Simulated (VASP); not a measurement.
Input of a VASP 6.6.1 run:

File INCAR:

```
ALGO = Normal
EDIFF = 1E-7
ENCUT = 520
GGA = RE
ISIF = 2
ISMEAR = -1
LASPH = T
LCHARG = F
LREAL = F
LWAVE = F
NBANDS = 32
NELM = 100
PREC = Accurate
SIGMA = 0.1
```

File KPOINTS:

```
k-points
0
Gamma
  8 8 2
```

Contents of POSCAR:

```
Hg
1.0
    5.3115876754      0.0000000000      0.0000000000
   -2.6557938377      4.5999698613      0.0000000000
    0.0000000000      0.0000000000     17.0846985619
Hg
4
Direct
    0.0000000000      0.0000000000      0.0000000000
    0.0000000000      0.0000000000      0.5000000000
    0.3333333333      0.6666666667      0.2500000000
    0.6666666667      0.3333333333      0.7500000000
```

Potentials or basis: VASP PAW PBE potentials, release 64 (Hg).

Command:

```console
$ cat potpaw_PBE.64/Hg/POTCAR > POTCAR
$ mpirun -np 1 vasp_std > vasp.out
```

**Question.** What does it give for the band gap on the k mesh?

**Answer.** 4.34 eV (least direct gap 4.38 eV).

**Question.** Estimate the pressure.

**Answer.** 0.0 GPa.

Caveat: the nearest neighbours stand farther apart than a usual bond; the PAW data sets were made with another functional, which shifts forces and pressure a little; spin-orbit coupling is left out, which moves the levels of the heavy elements. A k mesh can miss the band edges.

Run time: the revPBE single point behind this (4 atoms in its input) took 2.2 min (wall time) on one MPI rank of Intel Xeon 6975P-C (Granite Rapids). The host was shared with other jobs.
